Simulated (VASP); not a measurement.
Wanted: the native input for a VASP 6.6.1 run.

- Task: single point
- Functional: PBE
- Potentials or basis: VASP PAW PBE potentials, release 64 (Na_pv)
- Cutoff: 400 eV
- k mesh: 4 × 4 × 4
- Occupations: gaussian, width 0.1 eV
- Spin: no spin polarisation
- Dipole correction: no
- Further INCAR settings: ALGO = Normal; EDIFF = 1e-06; NBANDS = 10

The structure of Na lies in POSCAR:

```
Na
1.0
    0.0000000000      5.3547410000      5.3547410000
    5.3547410000      0.0000000000      5.3547410000
    5.3547410000      5.3547410000      0.0000000000
Na
1
Direct
    0.5000000000      0.5000000000      0.5000000000
```

These files were run (other wordings do the same):

INCAR

```
ALGO     = Normal         # electronic algorithm
EDIFF    = 1E-6           # SCF threshold, eV
ENCUT    = 400            # plane-wave cutoff, eV
GGA      = PE             # functional
GGA_COMPAT= False        
ISIF     = 2              # what is computed and relaxed
ISMEAR   = 0              # smearing method
LASPH    = True           # aspherical terms in the spheres
LCHARG   = False          # write CHGCAR
LREAL    = False          # projectors in reciprocal space
LWAVE    = False          # write WAVECAR
NBANDS   = 10             # bands
NELM     = 120            # most SCF steps
PREC     = Accurate       # precision mode
SIGMA    = 0.1            # smearing width, eV
```

KPOINTS

```
k-points
0
Gamma
  4 4 4
```

Potentials or basis: VASP PAW PBE potentials, release 64 (Na_pv).

Run with:

```bash
$ cat potpaw_PBE.64/Na_pv/POTCAR > POTCAR
$ mpirun -np 1 vasp_std > vasp.out
```

Results of the run:

The pressure is -0.2 GPa and the band gap on the k mesh is zero (an odd number of electrons rules out a gap without spin polarisation).

Run time: 25 s on 1 thread of Intel Xeon 8259CL (shared host), peak memory 0.33 GiB.
